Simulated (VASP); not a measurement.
Set up this calculation in VASP 6.6.1, as the native input.

```yaml
Task: single point
Functional: LDA
Potentials_or_basis: VASP PAW LDA potentials, release 64 (Zr_sv, S, Ag)
Cutoff: 400 eV
k_mesh: 2 × 2 × 1
Occupations: fermi-dirac, width 0.02 eV
Spin: collinear spin, zero start
Starting_moments: "[0.0, 0.0, 0.0, 0.0, 0.0, 0.0, 0.0, 0.0, 0.0, 0.0, 0.0, 0.0, 0.0] μB"
Dipole_correction: no
Further_INCAR_settings: ALGO = Normal; EDIFF = 1e-06; NBANDS = 70; NELMDL = -8
```

The structure of Zr4AgS8 lies in POSCAR:

```
Zr4AgS8
1.0
    7.3600000000      0.0000000000      0.0000000000
   -3.6800000000      6.3739470000      0.0000000000
    0.0000000000      0.0000000000     15.9000000000
Zr S Ag
4 8 1
Direct
   -0.0044017241     -0.0176556222      0.1529386164
    0.0024737326      0.4920469216      0.1578832075
    0.4974258760     -0.0140034111      0.1578711950
    0.4984635664      0.4920553936      0.1579038365
    0.3106929294      0.1545301522      0.2503391824
    0.1662747140      0.3236426346      0.0687701258
    0.3343659486      0.6598476580      0.2485617610
    0.1699483741      0.8237144112      0.0672542138
    0.8527581025      0.1545518028      0.2503366667
    0.6664232167      0.3239600204      0.0720378616
    0.8319044015      0.6549088030      0.2500000000
    0.6626580455      0.8236965259      0.0672604403
    0.6240437903      1.2391794284      0.3170820755
```

These files were run (other wordings do the same):

INCAR

```
SYSTEM = Zr4AgS8
PREC = Accurate
ENCUT = 400
EDIFF = 1E-6
ISMEAR = -1
SIGMA = 0.02
LREAL = .False.
LASPH = .True.
NELM = 200
ALGO = Normal
ISIF = 2
LWAVE = .False.
LCHARG = .False.
ISPIN = 2
MAGMOM = 0 0 0 0 0 0 0 0 0 0 0 0 0
LORBIT = 11
LMAXMIX = 4
NBANDS = 70
GGA_COMPAT = .False.
NELMDL = -8
```

KPOINTS

```
regular mesh
0
Gamma
  2 2 1
  0 0 0
```

Potentials or basis: VASP PAW LDA potentials, release 64 (Zr_sv, S, Ag).

Command:

```console
$ cat potpaw_LDA.64/Zr_sv/POTCAR potpaw_LDA.64/S/POTCAR potpaw_LDA.64/Ag/POTCAR > POTCAR
$ mpirun -np 1 vasp_std > vasp.out
```

It gave:

- Largest force: 0.404 eV/Å
- Net moment: 0.00 μB per cell
- Valence electrons inside the program's atomic spheres: Zr 9.71, 9.69 (each value once); S 3.75, 3.74 (each value once); Ag 9.90

Caveat: the k points lie up to 0.49 Å⁻¹ apart.

It took 8.9 min on 1 thread of Intel(R) Xeon(R) Platinum 8375C CPU @ 2.90GHz (Ice Lake), on a shared host, peak memory 0.57 GiB.
